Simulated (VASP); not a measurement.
Wanted: the native input for a VASP 6.6.1 run.

- Task: single point
- Functional: PBE
- Potentials or basis: VASP PAW PBE potentials, release 64 (Cd, In_d, S)
- Cutoff: 520 eV
- k mesh: 15 × 15 × 8
- Occupations: gaussian, width 0.15 eV
- Spin: no spin polarisation
- Dipole correction: no
- Further INCAR settings: ALGO = Normal; EDIFF = 1e-06; NBANDS = 26

The structure of CdInS2 lies in POSCAR:

```
CdInS2
1.0
    4.0306524735      0.0000000000      0.0000000000
   -2.0153262367      3.4906474359      0.0000000000
    0.0000000000      0.0000000000      6.2817718800
Cd In S
1 1 2
Direct
    0.0000000000      0.0000000000      0.0000000000
    0.0000000000      0.0000000000      0.5000000000
    0.6666666667      0.3333333333      0.7578554487
    0.3333333333      0.6666666667      0.2421445513
```

These files were run (other wordings do the same):

INCAR

```
SYSTEM = CdInS2
ALGO     = Normal         ! electronic algorithm
EDIFF    = 1E-6           ! SCF threshold, eV
ENCUT    = 520            ! plane-wave cutoff, eV
GGA      = PE             ! functional
ISIF     = 2              ! what is computed and relaxed
ISMEAR   = 0              ! smearing method
LASPH    = .True.         ! aspherical terms in the spheres
LCHARG   = .False.        ! write CHGCAR
LREAL    = .False.        ! projectors in reciprocal space
LWAVE    = .False.        ! write WAVECAR
NBANDS   = 26             ! bands
NELM     = 60             ! most SCF steps
PREC     = Accurate       ! precision mode
SIGMA    = 0.15           ! smearing width, eV
```

KPOINTS

```
k-points
0
Gamma
  15 15 8
  0 0 0
```

Potentials or basis: VASP PAW PBE potentials, release 64 (Cd, In_d, S).

Run with:

```bash
$ cat potpaw_PBE.64/Cd/POTCAR potpaw_PBE.64/In_d/POTCAR potpaw_PBE.64/S/POTCAR > POTCAR
$ mpirun -np 1 vasp_std > vasp.out
```

It gave:

The pressure is 1.4 GPa. The largest force is 0.104 eV/Å and the band gap on the k mesh is zero (an odd number of electrons rules out a gap without spin polarisation).

Caveat: the stress differs along the axes, from -2 to 7 GPa; spin-orbit coupling is left out, which moves the levels of the heavy elements; an odd number of electrons without spin polarisation forces a metal; a magnetic or distorted state may lie lower.

Wall time 9.6 min on 1 thread of Intel Xeon 8259CL, on a shared host, peak memory 0.53 GiB.
